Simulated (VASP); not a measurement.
# Yb (Fm-3m) in VASP: further runs, part 2 of 2

VASP 6.6.1.

### Step 3. Single point, LDA

Contents of INCAR:

```
SYSTEM = Yb
ALGO = Normal
EDIFF = 1E-6
ENCUT = 520
GGA = CA
ISIF = 2
ISMEAR = -1
LASPH = .TRUE.
LCHARG = .FALSE.
LREAL = .FALSE.
LWAVE = .FALSE.
NBANDS = 18
NELM = 60
PREC = Accurate
SIGMA = 0.05
```

Contents of KPOINTS:

```
k-points
0
G
  13 13 13
  0 0 0
```

Contents of POSCAR:

```
Yb
1.0
    0.0000000000      2.6112793414      2.6112793414
    2.6112793414      0.0000000000      2.6112793414
    2.6112793414      2.6112793414      0.0000000000
Yb
1
Direct
    0.0000000000      0.0000000000      0.0000000000
```

Potentials or basis: VASP PAW PBE potentials, release 64 (Yb).

On the command line:

```console
cat potpaw_PBE.64/Yb/POTCAR > POTCAR
mpirun -np 1 vasp_std > vasp.out
```

OUTCAR:

```text
SYSTEM = Yb
   EDIFF = 1E-6
   ENCUT = 520
   GGA = CA
   ISIF = 2
   ISMEAR = -1
   LASPH = .TRUE.
   LREAL = .FALSE.
   NELM = 60
   PREC = Accurate

 ion  position               nearest neighbor table
   1  0.000  0.000  0.000-

  LATTYP: Found a face centered cubic cell.
 ALAT       =     5.2225586828

  Lattice vectors:

 A1 = (   0.0000000000,   2.6112793414,   2.6112793414)
 A2 = (   2.6112793414,   0.0000000000,   2.6112793414)
 A3 = (   2.6112793414,   2.6112793414,   0.0000000000)

Analysis of symmetry for initial positions (statically):
=====================================================================
 Subroutine PRICEL returns:
 Original cell was already a primitive cell.

 Routine SETGRP: Setting up the symmetry group for a
 face centered cubic supercell.

 Subroutine GETGRP returns: Found 48 space group operations
 (whereof 48 operations were pure point group operations)
 out of a pool of 48 trial point group operations.

The static configuration has the point symmetry O_h .

Analysis of symmetry for dynamics (positions and initial velocities):
=====================================================================
 Subroutine PRICEL returns:
 Original cell was already a primitive cell.

 Routine SETGRP: Setting up the symmetry group for a
 face centered cubic supercell.

 Subroutine GETGRP returns: Found 48 space group operations
 (whereof 48 operations were pure point group operations)
 out of a pool of 48 trial point group operations.

The dynamic configuration has the point symmetry O_h .

 Subroutine INISYM returns: Found 48 space group operations
 (whereof 48 operations are pure point group operations),
 and found     1 'primitive' translations

----------------------------------------------------------------------------------------

                                     Primitive cell

  volume of cell :      35.6115

  direct lattice vectors                    reciprocal lattice vectors
     0.000000000  2.611279341  2.611279341    -0.191477025  0.191477025  0.191477025
     2.611279341  0.000000000  2.611279341     0.191477025 -0.191477025  0.191477025
     2.611279341  2.611279341  0.000000000     0.191477025  0.191477025 -0.191477025

  length of vectors
     3.692906660  3.692906660  3.692906660     0.331647936  0.331647936  0.331647936

  position of ions in fractional coordinates (direct lattice)
     0.000000000  0.000000000  0.000000000

  ion indices of the primitive-cell ions
   primitive index   ion index
                 1           1

----------------------------------------------------------------------------------------

 KPOINTS: k-points

Automatic generation of k-mesh.
 Grid dimensions read from file:
 generate k-points for:   13   13   13

 Generating k-lattice:

  Cartesian coordinates                     Fractional coordinates (reciprocal lattice)
    -0.014729002  0.014729002  0.014729002     0.076923077  0.000000000  0.000000000
     0.014729002 -0.014729002  0.014729002     0.000000000  0.076923077  0.000000000
     0.014729002  0.014729002 -0.014729002     0.000000000  0.000000000  0.076923077

  Length of vectors
     0.025511380  0.025511380  0.025511380

  Shift w.r.t. Gamma in fractional coordinates (k-lattice)
     0.000000000  0.000000000  0.000000000

 Subroutine IBZKPT returns following result:
 ===========================================

 Found     84 irreducible k-points:

 Following reciprocal coordinates:
            Coordinates               Weight
  0.000000  0.000000  0.000000      1.000000
  0.076923  0.000000  0.000000      8.000000
  0.153846  0.000000  0.000000      8.000000
  0.230769  0.000000  0.000000      8.000000
  0.307692  0.000000  0.000000      8.000000
  0.384615  0.000000  0.000000      8.000000
[... 16 lines left out ...]
  0.384615  0.153846  0.000000     24.000000
  0.461538  0.153846  0.000000     24.000000
 [... further k-points ...]
   k-points           NKPTS =     84   k-points in BZ     NKDIM =     84   number of bands    NBANDS=     18
   number of dos      NEDOS =    301   number of ions     NIONS =      1
   total plane-waves  NPLWV =  21952
   dimension x,y,z NGX =    28 NGY =   28 NGZ =   28
   dimension x,y,z NGXF=    56 NGYF=   56 NGZF=   56
   ions per type =               1
   NGX,Y,Z   is equivalent  to a cutoff of  12.60, 12.60, 12.60 a.u.
   NGXF,Y,Z  is equivalent  to a cutoff of  25.21, 25.21, 25.21 a.u.
 SYSTEM =  Yb
   PREC   = accura    normal or accurate (medium, high low for compatibility)
   ISTART =      0    job   : 0-new  1-cont  2-samecut
   ICHARG =      2    charge: 1-file 2-atom 10-const
   ISPIN  =      1    spin polarized calculation?
   LNONCOLLINEAR =      F non collinear calculations
   LSORBIT =      F    spin-orbit coupling
   LASPH  =      T    aspherical Exc in radial PAW
   ENCUT  =  520.0 eV  38.22 Ry    6.18 a.u.   6.87  6.87  6.87*2*pi/ulx,y,z
   NELM   =     60;   NELMIN=  2; NELMDL= -5     # of ELM steps
   EDIFF  = 0.1E-05   stopping-criterion for ELM
   LREAL  =      F    real-space projection
   EDIFFG = 0.1E-04   stopping-criterion for IOM
   NSW    =      0    number of steps for IOM
   IBRION =     -1    ionic relax: 0-MD 1-quasi-New 2-CG
   NFREE  =      0    steps in history (QN), initial steepest desc. (CG)
   ISIF   =      2    stress and relaxation
   ISYM   =      2    0-nonsym 1-usesym 2-fastsym
   POTIM  = 0.5000    time-step for ionic-motion
   TEBEG  =    0.0;   TEEND  =   0.0 temperature during run
   PSTRESS=    0.0 pullay stress
   NELECT =      24.0000    total number of electrons
   NUPDOWN=      -1.0000    fix difference up-down
   EMIN   =  10.00;   EMAX   =-10.00  energy-range for DOS
   EFERMI =   0.00;   METHOD = LEGACY
   ISMEAR =    -1;   SIGMA  =   0.05  broadening in eV -4-tet -1-fermi 0-gaus
   EFERMI_NEDOS =   21; number of points for ismear=-14 and -15
   IALGO  =     38    algorithm
   IMIX   =      4    mixing-type and parameters
     AMIX     =   0.40;   BMIX     =  1.00
     AMIX_MAG =   1.60;   BMIX_MAG =  1.00
  volume/ion in A,a.u.               =      35.61       240.32
  Fermi-wavevector in a.u.,A,eV,Ry     =   1.435319  2.712361 28.029934  2.060142
  Thomas-Fermi vector in A             =   2.554631
   LORBIT       =      0    0 simple, 1 ext, 2 COOP (PROOUT), +10 PAW based schemes
   GGA     = CA    functional components
   LHFCALC =     F    Hartree Fock is set to
   AEXX    =    0.0000 exact exchange contribution
   IVDW    =     0    specifies the selected vdW correction
   LEPSILON=     F    determine dielectric tensor
   LRPA    =     F    only Hartree local field effects (RPA)
 non-spin polarized calculation
  energy-cutoff  :      520.00
  volume of cell :       35.61
 maximum number of plane-waves:       972
   NGX = 13   NGY = 13   NGZ = 13

 number of electron      24.0000013 magnetization

 Free energy of the ion-electron system (eV)
  ---------------------------------------------------
  ext. energy  EPLUGINS =         0.00000000
  ---------------------------------------------------
  free energy    TOTEN  =        -4.11117749 eV

  energy without entropy =       -4.09960668  energy(sigma->0) =       -4.10539208

 E-fermi :   1.3490     XC(G=0):  -9.7972

 val. band max:        1.3375519875   @ k =  -0.3077   0.3846   0.1538
 cond. band min:       1.3808898003   @ k =  -0.3846   0.3077   0.0000
 fundamental gap:      0.0433378129
 Fermi energy:         1.3489615074

 k-point     1 :       0.0000    0.0000    0.0000
  band No.  band energies     occupation
      1     -50.1011      2.00000
      2     -22.4664      2.00000
      3     -22.4664      2.00000
      4     -22.4664      2.00000
      5      -3.8400      2.00000
      6       0.8197      1.99995
[... 10 lines left out ...]
     17       6.1953      0.00000
     18      10.9794      0.00000

 k-point     2 :       0.0769    0.0000    0.0000
  band No.  band energies     occupation
      1     -50.1001      2.00000
      2     -22.4879      2.00000
      3     -22.4692      2.00000
      4     -22.4692      2.00000
      5      -3.7002      2.00000
      6       0.8210      1.99995
[... 10 lines left out ...]
     17       6.1113      0.00000
     18      11.3101      0.00000
[... 442 lines left out ...]
 k-point    24 :       0.4615    0.1538    0.0000
  band No.  band energies     occupation
      1     -50.0826      2.00000
      2     -22.7812      2.00000
      3     -22.5549      2.00000
      4     -22.5342      2.00000
      5      -0.4882      2.00000
      6       0.8640      1.99988
[... 10 lines left out ...]
     17       7.8328      0.00000
     18       8.7524      0.00000

 [... further k-points ...]

------------------------ aborting loop because EDIFF is reached ----------------------------------------

  FORCE on cell =-STRESS in cart. coord.  units (eV):
  Direction    XX          YY          ZZ          XY          YZ          ZX
  --------------------------------------------------------------------------------------
  -------------------------------------------------------------------------------------
  Total       -0.9201696     -0.9201696     -0.9201696      0.0000000      0.0000000     -0.0000000
  in kB      -41.3988684    -41.3988684    -41.3988684      0.0000000      0.0000000     -0.0000000
  external PRESSURE =     -41.3988684 kB  Pullay stress =       0.0000000 kB

 VOLUME and BASIS-vectors are now :
 -----------------------------------------------------------------------------
  energy-cutoff  :      520.00
  volume of cell :       35.61
      direct lattice vectors                 reciprocal lattice vectors
     0.000000000  2.611279341  2.611279341    -0.191477025  0.191477025  0.191477025
     2.611279341  0.000000000  2.611279341     0.191477025 -0.191477025  0.191477025
     2.611279341  2.611279341  0.000000000     0.191477025  0.191477025 -0.191477025

 POSITION                                       TOTAL-FORCE (eV/Angst)
 -----------------------------------------------------------------------------------
      0.00000      0.00000      0.00000         0.000000      0.000000     -0.000000
 -----------------------------------------------------------------------------------
    total drift:                               -0.000000     -0.000000     -0.000000

  FREE ENERGIE OF THE ION-ELECTRON SYSTEM (eV)
  ---------------------------------------------------
  free  energy   TOTEN  =        -4.1111774856 eV

  energy  without entropy=       -4.0996066838  energy(sigma->0) =       -4.10539208
```

stdout:

```text
POSCAR found type information on POSCAR Yb
 POSCAR found :  1 types and       1 ions
 scaLAPACK will be used
 -----------------------------------------------------------------------------
|                                                                             |
|                                                                             |
|     You enforced a specific xc type in the INCAR file but a different       |
|     I HOPE YOU KNOW WHAT YOU ARE DOING!                                     |
|                                                                             |
 -----------------------------------------------------------------------------

 LDA part: xc-table for (Slater(with rela. corr.)+CA(PZ))
 , standard interpolation
 POSCAR, INCAR and KPOINTS ok, starting setup
 FFT: planning ... GRIDC
 FFT: planning ... GRID_SOFT
 FFT: planning ... GRID
 WAVECAR not read
 entering main loop
```

Run time: 52 s. Hardware: 1 thread of Intel Xeon Platinum 8488C (Sapphire Rapids), shared host; peak memory 0.19 GiB.

Results:

```
Free energy : -4.1112 eV
Pressure    : -4.1 GPa
```

Levels at points of the mesh, in eV from the Fermi level:
| k point | band 10 | band 11 | band 12 | band 13 | band 14 | band 15 |
| --- | --- | --- | --- | --- | --- | --- |
| (0.00, 0.00, 0.00) | -0.32 | -0.32 | -0.32 | 2.72 | 2.72 | 2.72 |

Caveat: the cell stands under tension; the PAW data sets were made with another functional, which shifts forces and pressure a little; spin-orbit coupling is left out, which moves the levels of the heavy elements.
